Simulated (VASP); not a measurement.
The system is TlTe3.

```
Tl Te
1.0
     0.00000    4.17909    4.17909
     4.17909    0.00000    4.17909
     4.17909    4.17909    0.00000
Tl Te
1 3
Direct
  0.00000 0.00000 0.00000
  0.50000 0.50000 0.50000
  0.25000 0.25000 0.25000
  0.75000 0.75000 0.75000
```

- Program: VASP 6.6.1
- Task: relaxation of cell and atoms
- Functional: PBE
- Potentials or basis: VASP PAW PBE potentials, release 64 (Tl_d, Te)
- Cutoff: 500 eV
- k mesh: 4 × 4 × 4
- Occupations: gaussian, width 0.1 eV
- Spin: no spin polarisation

At the start: pressure -5.0 GPa; volume 36.49 Å³/atom.

Where does the relaxation end?

Over 3 steps the energy falls by 135.9 meV/atom and the volume is 29.75 Å³/atom (-18.5 %); space group Fm-3m (No. 225, to 0.1 Å) before and after.

Step by step:
```csv
step,energy change (eV),largest force (eV/Å),pressure (GPa),volume (Å³)
1,0.0000,0.0000,-5.05,145.97
2,-0.5241,0.0000,-1.41,123.02
3,-0.5437,0.0000,-0.10,118.98
```

Final structure:
```cif
data_structure
_symmetry_space_group_name_H-M 'P 1'
_symmetry_Int_Tables_number 1
_cell_length_a 5.5208
_cell_length_b 5.5208
_cell_length_c 5.5208
_cell_angle_alpha 60.000
_cell_angle_beta 60.000
_cell_angle_gamma 60.000
_cell_volume 118.98
loop_
_atom_site_label
_atom_site_type_symbol
_atom_site_fract_x
_atom_site_fract_y
_atom_site_fract_z
_atom_site_occupancy
Tl1 Tl 0.00000 0.00000 0.00000 1
Te1 Te 0.50000 0.50000 0.50000 1
Te2 Te 0.25000 0.25000 0.25000 1
Te3 Te 0.75000 0.75000 0.75000 1
```

Caveat: the volume moved by over 15 % at a fixed basis, so the end points are rough; an odd number of electrons without spin polarisation forces a metal; a magnetic or distorted state may lie lower.

The PBE cell relaxation behind this (4 atoms in its input) needed 83 s of wall time on one MPI rank of Intel Xeon 8481C. The command was `mpirun -np 1 vasp_std > vasp.out`. The host was shared with other jobs.
